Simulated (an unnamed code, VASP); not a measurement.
# One calculation of InSb, two programs

The input INCAR:

```
SYSTEM = InSb
  ALGO = Normal
  EDIFF = 1E-6
  ENCUT = 500
  GGA = PE
  GGA_COMPAT = .FALSE.
  ISIF = 2
  ISMEAR = -1
  LASPH = .TRUE.
  LCHARG = .FALSE.
  LREAL = .FALSE.
  LWAVE = .FALSE.
  NBANDS = 16
  NELM = 120
  PREC = Accurate
  SIGMA = 0.02
```

File KPOINTS:

```
k-points
0
G
  6 6 6
  0 0 0
```

File POSCAR:

```
InSb
1.0
    0.0327951302      3.3123081488      3.3123081488
    3.3123081488      0.0327951302      3.3123081488
    3.3123081488      3.3123081488      0.0327951302
In Sb
1 1
Direct
    0.0007615626      0.0007615626      0.0007615626
    0.2492384374      0.2492384374      0.2492384374
```

Input for the unnamed code:

```yaml
crystal:
  lattice:
    - [0.0327951302, 3.3123081488, 3.3123081488]
    - [3.3123081488, 0.0327951302, 3.3123081488]
    - [3.3123081488, 3.3123081488, 0.0327951302]
  atoms:
    - { symbol: In, position: [0.0007615626, 0.0007615626, 0.0007615626] }
    - { symbol: Sb, position: [0.2492384374, 0.2492384374, 0.2492384374] }
kpoints:
  mp_grid: { grid: [6, 6, 6] }
  band_path:
    path:
      - [0.0, 0.0, 0.0]
      - [-0.5, -0.5, 0.0]
      - [-0.375, -0.375, 0.25]
      - [-0.375, 0.0, 0.375]
      - [0.0, 0.0, 0.5]
      - [-0.5, -0.25, 0.25]
      - [-0.017904, -0.017904, -0.017904]
    npoints: 1
hamiltonian:
  xc: pbe
scf:
  occupations: { method: fermi_dirac, width: 0.02 }
  n_extra_bands: 4
output:
  forces: true
  stress: true
  eigenvalues: true
```

Change from the starting cell: shear_111 strain +1.5%.

Alike in both runs: task single point; functional PBE; k mesh 6 × 6 × 6; occupations fermi-dirac, width 0.02 eV; no spin polarisation.

|  | VASP | unnamed code |
| --- | --- | --- |
| version | VASP 6.6.1 | unnamed code |
| potentials or method | VASP PAW PBE potentials, release 64 (In_d, Sb) | plane waves, PAW |
| plane-wave cutoff (eV) | 500 | 420 |
| valence electrons in the cell | 18 | 28 |

VASP gave:

* pressure (GPa): 0.8
* traceless stress, the component that is largest in VASP (GPa): -0.26
* rms of the force components (eV/Å): 0.007

**Question.** Which values does the unnamed code return?

**Answer.** Pressure (GPa): 0.8; traceless stress, the component that is largest in VASP (GPa): -0.26; rms of the force components (eV/Å): 0.008.

Atom by atom the forces differ by 0.000 eV/Å (rms over components). VASP's potentials hold 18 valence electrons a cell and the unnamed code's 28, so a difference there can come from the potentials and not from the codes.

Spin-orbit coupling is off throughout.

Cost of the runs:

|  | unnamed code | VASP |
| --- | --- | --- |
| wall time | 4.9 s | not given |
| run on | 2 threads | 1 core |
| processor | Arm Neoverse N1 | Intel Xeon Platinum 8375C (Ice Lake) |
| launch command | `dft run input.yaml --threads 2 --pin off --max-ram 2211MiB --backend cpu --events-out ev --progress --plain --runs-dir out` | `mpirun -np 1 vasp_std > vasp.out` |

Each run was timed once on a shared host, so it is rough. A time includes anything else that the run computed. The unnamed code was a development build.
